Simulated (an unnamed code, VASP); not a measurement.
# CdAgF4 in VASP and in the unnamed code

File INCAR:

```
ALGO = Normal ; EDIFF = 1E-7
ENCUT = 520 ; GGA = PE
ISIF = 2 ; ISMEAR = 0
LASPH = T ; LCHARG = T
LELF = T ; LREAL = F
LVHAR = T ; LWAVE = F
NBANDS = 34 ; NELM = 60
PREC = Accurate ; SIGMA = 0.1
```

KPOINTS

```
k-points
0
Gamma
  4 4 4
```

File POSCAR:

```
CdAgF4
1.0
    4.1580000000      0.0000000000      0.0000000000
    0.0000000000      4.1580000000      0.0000000000
    0.0000000000      0.0000000000      6.6494897400
Cd Ag F
1 1 4
Direct
    0.0000000000      0.0000000000      0.0000000000
    0.5000000000      0.5000000000      0.5000000000
    0.0000000000      0.0000000000      0.6841862900
    0.5000000000      0.0000000000      0.0000000000
    0.0000000000      0.5000000000      0.0000000000
    0.0000000000      0.0000000000      0.3158137100
```

Input for the unnamed code:

```yaml
crystal:
  lattice:
    - [4.158, 0.0, 0.0]
    - [0.0, 4.158, 0.0]
    - [0.0, 0.0, 6.64948974]
  atoms:
    - { symbol: Cd, position: [0.0, 0.0, 0.0] }
    - { symbol: Ag, position: [0.5, 0.5, 0.5] }
    - { symbol: F, position: [0.0, 0.0, 0.68418629] }
    - { symbol: F, position: [0.5, 0.0, 0.0] }
    - { symbol: F, position: [0.0, 0.5, 0.0] }
    - { symbol: F, position: [0.0, 0.0, 0.31581371] }
basis:
  ecutwfc: 420
kpoints:
  mp_grid: { grid: [4, 4, 4] }
hamiltonian:
  xc: pbe
scf:
  occupations: { method: gaussian, width: 0.1 }
  lower_state_search: "off"
output:
  forces: true
  stress: true
  eigenvalues: true
```

Alike in both runs: task single point; functional PBE; k mesh 4 × 4 × 4; occupations gaussian, width 0.1 eV; no spin polarisation.

|  | VASP | unnamed code |
| --- | --- | --- |
| version | VASP 6.6.1 | unnamed code |
| potentials or method | VASP PAW PBE potentials, release 64 (Cd, Ag, F) | scalar-relativistic, plane waves, PAW |
| plane-wave cutoff (eV) | 520 | 420 |
| valence electrons in the cell | 51 | 67 |

The unnamed code gave:

- gap on the k mesh at the Fermi level (eV): none
- pressure (GPa): 0.5
- traceless stress, the component that is largest in VASP (GPa): -0.28
- rms of the force components (eV/Å): 0.104

What did VASP give for the same quantities?

gap on the k mesh at the Fermi level (eV): none; pressure (GPa): 1.1; traceless stress, the component that is largest in VASP (GPa): -0.23; rms of the force components (eV/Å): 0.161.

Atom by atom the forces differ by 0.057 eV/Å (rms over components). A gap of «none» marks a metal or a gap that the smearing closes. VASP's potentials hold 51 valence electrons a cell and the unnamed code's 67, so a difference there can come from the potentials and not from the codes.

The k mesh is coarse, so the values compare programs but aren't converged.

How long it took:

- unnamed code: 3.1 s of wall time on 1 thread of an Intel Xeon Platinum 8375C (Ice Lake), started by `dft run input.yaml --threads 1 --pin off --max-ram 2048MiB --backend cpu --events-out ev --progress --plain --runs-dir out`.

Each time is that of a single run on a shared host, so it is rough. A time includes anything else that the run computed. The unnamed code was a development build. These times show the scale of the cost.
